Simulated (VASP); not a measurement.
Input of a VASP 6.6.1 run:

INCAR

```
  ALGO = Normal
  EDIFF = 1E-7
  EDIFFG = -0.002
  ENCUT = 600
  GGA = PS
  GGA_COMPAT = False
  IBRION = 2
  ISIF = 3
  ISMEAR = -1
  LASPH = True
  LCHARG = False
  LREAL = False
  LWAVE = False
  NELM = 120
  NELMIN = 4
  NSW = 100
  PREC = Accurate
  SIGMA = 0.1
```

Contents of KPOINTS:

```
k-points
0
Gamma
  12 12 12
```

The input POSCAR:

```
ZrC
1.0
    2.3650000000      2.3650000000      0.0000000000
   -2.3650000000      2.3650000000      0.0000000000
    0.0000000000      2.3650000000      2.3650000000
Zr C
1 1
Direct
    0.5000000000      0.5000000000      0.0000000000
    0.0000000000      0.0000000000      0.0000000000
```

Potentials or basis: VASP PAW PBE potentials, release 64 (Zr_sv, C).

Launch:

```bash
$ cat potpaw_PBE.64/Zr_sv/POTCAR potpaw_PBE.64/C/POTCAR > POTCAR
$ mpirun -np 1 vasp_std > vasp.out
```

(1) Predict the band gap on the k mesh.

(2) Estimate the relaxed cell.

(3) Estimate the relaxed volume.

(4) Predict the space group after relaxing (to 0.1 Å).

## Answers

(1) zero (bands 8 and 9 overlap by 1.33 eV).

(2) a = 3.303 Å, b = 3.303 Å, c = 3.303 Å, α = 60.00°, β = 60.00°, γ = 90.00°.

(3) 12.74 Å³/atom.

(4) Fm-3m (No. 225).

Caveat: the PAW data sets were made with another functional, which shifts forces and pressure a little.

The PBEsol cell relaxation behind this (2 atoms in its input) needed 81 s of wall time on one MPI rank of Intel Xeon (Emerald Rapids). The host was shared, so the time is rough.
